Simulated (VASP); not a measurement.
# BN (P6_3/mmc) in VASP: relaxation of cell and atoms with PBEsol

Aim: the relaxation of cell and atoms of BN with PBEsol.

All numbers are computed with VASP 6.6.1; they aren't measurements. Logs are shortened: lines on timing, memory, paths and dates and some standing lists are left out, and cuts for length are marked.

**1. The cell of the first run**

It takes space group P6_3/mmc (No. 194, hexagonal). The conventional cell has a = 2.504 Å, b = 2.504 Å, c = 6.867 Å, α = 90.00°, β = 90.00°, γ = 120.00°. Within 1.9 Å of B (site symmetry -6m2) lie 3 N at 1.45 Å. N (site symmetry -6m2) has 3 B at 1.45 Å within 1.9 Å.

**2. Relaxation of cell and atoms, PBEsol**

Input file INCAR:

```
SYSTEM = BN
PREC = Accurate
ENCUT = 600
EDIFF = 1E-7
ISMEAR = 0
SIGMA = 0.02
LREAL = .False.
LASPH = .True.
NELM = 120
ALGO = Normal
ISIF = 3
LWAVE = .False.
LCHARG = .False.
GGA = PS
IBRION = 2
NSW = 100
EDIFFG = -0.002
GGA_COMPAT = .False.
NELMIN = 4
```

Input file KPOINTS:

```
regular mesh
0
Gamma
  12 12 4
  0 0 0
```

Input file POSCAR:

```
BN
1.0
    2.5037978639      0.0000000000      0.0000000000
   -1.2518989319      2.1683525561      0.0000000000
    0.0000000000      0.0000000000      6.8673710398
B N
2 2
Direct
    0.3333333333      0.6666666667      0.0000000000
    0.6666666667      0.3333333333      0.5000000000
    0.3333333333      0.6666666667      0.5000000000
    0.6666666667      0.3333333333      1.0000000000
```

Potentials or basis: VASP PAW PBE potentials, release 64 (B, N).

The run is started by

```console
> cat potpaw_PBE.64/B/POTCAR potpaw_PBE.64/N/POTCAR > POTCAR
> mpirun -np 1 vasp_std > vasp.out
```

OUTCAR:

```text
SYSTEM = BN
   PREC = Accurate
   ENCUT = 600
   EDIFF = 1E-7
   ISMEAR = 0
   LREAL = .False.
   LASPH = .True.
   NELM = 120
   ISIF = 3
   GGA = PS
   IBRION = 2
   NSW = 100
   EDIFFG = -0.002
   NELMIN = 4

 ion  position               nearest neighbor table
   1  0.333  0.667  0.000-   4 1.45   4 1.45   4 1.45
   2  0.667  0.333  0.500-   3 1.45   3 1.45   3 1.45
   3  0.333  0.667  0.500-   2 1.45   2 1.45   2 1.45
   4  0.667  0.333  0.000-   1 1.45   1 1.45   1 1.45

  LATTYP: Found a hexagonal cell.
 ALAT       =     2.5037978639
 C/A-ratio  =     2.7427817312

  Lattice vectors:

 A1 = (   2.5037978639,   0.0000000000,   0.0000000000)
 A2 = (  -1.2518989319,   2.1683525561,   0.0000000000)
 A3 = (   0.0000000000,   0.0000000000,   6.8673710398)

Analysis of symmetry for initial positions (statically):
=====================================================================
 Subroutine PRICEL returns:
 Original cell was already a primitive cell.

 Routine SETGRP: Setting up the symmetry group for a
 hexagonal supercell.

 Subroutine GETGRP returns: Found 24 space group operations
 (whereof 12 operations were pure point group operations)
 out of a pool of 24 trial point group operations.

The static configuration has the point symmetry D_3h.
 The point group associated with its full space group is D_6h.

Analysis of symmetry for dynamics (positions and initial velocities):
=====================================================================
 Subroutine PRICEL returns:
 Original cell was already a primitive cell.

 Routine SETGRP: Setting up the symmetry group for a
 hexagonal supercell.

 Subroutine GETGRP returns: Found 24 space group operations
 (whereof 12 operations were pure point group operations)
 out of a pool of 24 trial point group operations.

The dynamic configuration has the point symmetry D_3h.
 The point group associated with its full space group is D_6h.

 Subroutine INISYM returns: Found 24 space group operations
 (whereof 12 operations are pure point group operations),
 and found     1 'primitive' translations

----------------------------------------------------------------------------------------

                                     Primitive cell

  volume of cell :      37.2838

  direct lattice vectors                    reciprocal lattice vectors
     2.503797864  0.000000000  0.000000000     0.399393263  0.230589808  0.000000000
    -1.251898932  2.168352556  0.000000000     0.000000000  0.461179616  0.000000000
     0.000000000  0.000000000  6.867371040     0.000000000  0.000000000  0.145616131

  length of vectors
     2.503797864  2.503797864  6.867371040     0.461179616  0.461179616  0.145616131

  position of ions in fractional coordinates (direct lattice)
     0.333333333  0.666666667  0.000000000
     0.666666667  0.333333333  0.500000000
     0.333333333  0.666666667  0.500000000
     0.666666667  0.333333333  0.000000000

  ion indices of the primitive-cell ions
   primitive index   ion index
                 1           1
                 2           2
                 3           3
                 4           4

----------------------------------------------------------------------------------------

 KPOINTS: regular mesh

Automatic generation of k-mesh.
 Grid dimensions read from file:
 generate k-points for:   12   12    4

 Generating k-lattice:

  Cartesian coordinates                     Fractional coordinates (reciprocal lattice)
     0.033282772  0.019215817  0.000000000     0.083333333 -0.000000000  0.000000000
     0.000000000  0.038431635  0.000000000     0.000000000  0.083333333  0.000000000
     0.000000000  0.000000000  0.036404033     0.000000000  0.000000000  0.250000000

  Length of vectors
     0.038431635  0.038431635  0.036404033

  Shift w.r.t. Gamma in fractional coordinates (k-lattice)
     0.000000000  0.000000000  0.000000000

 Subroutine IBZKPT returns following result:
 ===========================================

 Found     57 irreducible k-points:

 Following reciprocal coordinates:
            Coordinates               Weight
  0.000000  0.000000  0.000000      1.000000
  0.083333  0.000000  0.000000      6.000000
  0.166667  0.000000  0.000000      6.000000
  0.250000 -0.000000  0.000000      6.000000
  0.333333 -0.000000  0.000000      6.000000
  0.416667  0.000000  0.000000      6.000000
[... 16 lines left out ...]
  0.250000 -0.000000  0.250000     12.000000
  0.333333 -0.000000  0.250000     12.000000
 [... further k-points ...]
   k-points           NKPTS =     57   k-points in BZ     NKDIM =     57   number of bands    NBANDS=     12
   number of dos      NEDOS =    301   number of ions     NIONS =      4
   total plane-waves  NPLWV =  22400
   dimension x,y,z NGX =    20 NGY =   20 NGZ =   56
   dimension x,y,z NGXF=    40 NGYF=   40 NGZF=  112
   ions per type =               2   2
   NGX,Y,Z   is equivalent  to a cutoff of  13.28, 13.28, 13.56 a.u.
   NGXF,Y,Z  is equivalent  to a cutoff of  26.56, 26.56, 27.11 a.u.
 SYSTEM =  BN
   PREC   = accura    normal or accurate (medium, high low for compatibility)
   ISTART =      0    job   : 0-new  1-cont  2-samecut
   ICHARG =      2    charge: 1-file 2-atom 10-const
   ISPIN  =      1    spin polarized calculation?
   LNONCOLLINEAR =      F non collinear calculations
   LSORBIT =      F    spin-orbit coupling
   LASPH  =      T    aspherical Exc in radial PAW
   ENCUT  =  600.0 eV  44.10 Ry    6.64 a.u.   5.00  5.00 13.72*2*pi/ulx,y,z
   NELM   =    120;   NELMIN=  4; NELMDL= -5     # of ELM steps
   EDIFF  = 0.1E-06   stopping-criterion for ELM
   LREAL  =      F    real-space projection
   EDIFFG = -.2E-02   stopping-criterion for IOM
   NSW    =    100    number of steps for IOM
   IBRION =      2    ionic relax: 0-MD 1-quasi-New 2-CG
   NFREE  =      1    steps in history (QN), initial steepest desc. (CG)
   ISIF   =      3    stress and relaxation
   ISYM   =      2    0-nonsym 1-usesym 2-fastsym
   POTIM  = 0.5000    time-step for ionic-motion
   TEBEG  =    0.0;   TEEND  =   0.0 temperature during run
   PSTRESS=    0.0 pullay stress
   NELECT =      16.0000    total number of electrons
   NUPDOWN=      -1.0000    fix difference up-down
   EMIN   =  10.00;   EMAX   =-10.00  energy-range for DOS
   EFERMI =   0.00;   METHOD = LEGACY
   ISMEAR =     0;   SIGMA  =   0.02  broadening in eV -4-tet -1-fermi 0-gaus
   EFERMI_NEDOS =   21; number of points for ismear=-14 and -15
   IALGO  =     38    algorithm
   IMIX   =      4    mixing-type and parameters
     AMIX     =   0.40;   BMIX     =  1.00
     AMIX_MAG =   1.60;   BMIX_MAG =  1.00
  volume/ion in A,a.u.               =       9.32        62.90
  Fermi-wavevector in a.u.,A,eV,Ry     =   1.234833  2.333496 20.746338  1.524813
  Thomas-Fermi vector in A             =   2.369507
   LORBIT       =      0    0 simple, 1 ext, 2 COOP (PROOUT), +10 PAW based schemes
   GGA     = PS    functional components
   LHFCALC =     F    Hartree Fock is set to
   AEXX    =    0.0000 exact exchange contribution
   IVDW    =     0    specifies the selected vdW correction
   LEPSILON=     F    determine dielectric tensor
   LRPA    =     F    only Hartree local field effects (RPA)
 conjugate gradient relaxation of ions
 non-spin polarized calculation
 Gauss-broadening in eV      SIGMA  =   0.02
  energy-cutoff  :      600.00
  volume of cell :       37.28
 maximum number of plane-waves:      1272
 NGX is ok and might be reduce to    20

--------------------------------------- Ionic step        1  -------------------------------------------

 number of electron      15.9999998 magnetization

 Free energy of the ion-electron system (eV)
  ---------------------------------------------------
  ext. energy  EPLUGINS =         0.00000000
  ---------------------------------------------------
  free energy    TOTEN  =       -36.57676971 eV

  energy without entropy =      -36.57676971  energy(sigma->0) =      -36.57676971

------------------------ aborting loop because EDIFF is reached ----------------------------------------

  FORCE on cell =-STRESS in cart. coord.  units (eV):
  Direction    XX          YY          ZZ          XY          YZ          ZX
  --------------------------------------------------------------------------------------
  -------------------------------------------------------------------------------------
  Total        0.1297069      0.1297069      0.0070184      0.0000000      0.0000000     -0.0000000
  in kB        5.5738322      5.5738322      0.3015980      0.0000000      0.0000000     -0.0000000
  external PRESSURE =       3.8164208 kB  Pullay stress =       0.0000000 kB
[... 61 lines left out ...]
  energy  without entropy=      -36.5765776500  energy(sigma->0) =      -36.57657765

--------------------------------------- Ionic step        3  -------------------------------------------

 number of electron      15.9999998 magnetization

 Free energy of the ion-electron system (eV)
  ---------------------------------------------------
  ext. energy  EPLUGINS =         0.00000000
  ---------------------------------------------------
  free energy    TOTEN  =       -36.57683782 eV

  energy without entropy =      -36.57683782  energy(sigma->0) =      -36.57683782

 E-fermi :   2.0837     XC(G=0): -10.0732

 val. band max:        1.9192237881   @ k =   0.3333   0.3333   0.5000
 cond. band min:       6.1397573737   @ k =   0.5000  -0.0000   0.0000
 fundamental gap:      4.2205335857
 Fermi energy:         2.0837211990

 k-point     1 :       0.0000    0.0000    0.0000
  band No.  band energies     occupation
      1     -15.8018      2.00000
      2     -15.5679      2.00000
      3      -4.2233      2.00000
      4      -2.3758      2.00000
      5       0.6114      2.00000
      6       0.6114      2.00000
      7       0.6380      2.00000
      8       0.6380      2.00000
      9       6.7873      0.00000
     10      11.6914      0.00000
     11      13.4256      0.00000
     12      13.4256      0.00000
[... 331 lines left out ...]
 k-point    24 :       0.3333   -0.0000    0.2500
  band No.  band energies     occupation
      1     -13.7907      2.00000
      2     -13.6730      2.00000
      3      -4.9564      2.00000
      4      -4.9138      2.00000
      5      -1.6475      2.00000
      6      -1.6152      2.00000
      7      -1.2183      2.00000
      8      -0.1681      2.00000
      9       8.7186      0.00000
     10       9.1903      0.00000
     11      10.5984      0.00000
     12      12.0547      0.00000

 [... further k-points ...]

------------------------ aborting loop because EDIFF is reached ----------------------------------------

  FORCE on cell =-STRESS in cart. coord.  units (eV):
  Direction    XX          YY          ZZ          XY          YZ          ZX
  --------------------------------------------------------------------------------------
  -------------------------------------------------------------------------------------
  Total        0.0018474      0.0018474      0.0068385      0.0000000      0.0000000      0.0000000
  in kB        0.0793024      0.0793024      0.2935512      0.0000000      0.0000000      0.0000000
  external PRESSURE =       0.1507186 kB  Pullay stress =       0.0000000 kB
[... 19 lines left out ...]
  FREE ENERGIE OF THE ION-ELECTRON SYSTEM (eV)
  ---------------------------------------------------
  free  energy   TOTEN  =       -36.5768378193 eV

  energy  without entropy=      -36.5768378193  energy(sigma->0) =      -36.57683782

 reached required accuracy - stopping structural energy minimisation
```

It took 43 s on 1 thread of Intel Xeon 8481C, shared host; peak memory 0.17 GiB.

What came out:

```
Free energy                           : -36.5768 eV
Relaxed volume                        : 9.33 Å³/atom
Relaxed cell                          : a = 2.505 Å, b = 2.505 Å, c = 6.868 Å, α = 90.00°, β = 90.00°, γ = 120.00°
Space group after relaxing (to 0.1 Å) : P6_3/mmc (No. 194)
Energy gained by relaxing             : 0.0 meV/atom
Ionic steps                           : 3
Pressure after relaxing               : 0.0 GPa
Band gap on the k mesh                : 4.22 eV (least direct gap 4.59 eV)
```

Final structure:
```
B N
1.0
     2.50512    0.00000    0.00000
    -1.25256    2.16950    0.00000
     0.00000    0.00000    6.86757
B N
2 2
Cartesian
  0.0000 1.4463 6.8676
  1.2526 0.7232 3.4338
  0.0000 1.4463 3.4338
  1.2526 0.7232 6.8676
```

Caveat: the PAW data sets were made with another functional, which shifts forces and pressure a little; this functional lacks dispersion, which binds layers or chains, so the pressure and a relaxed spacing across them are unreliable.
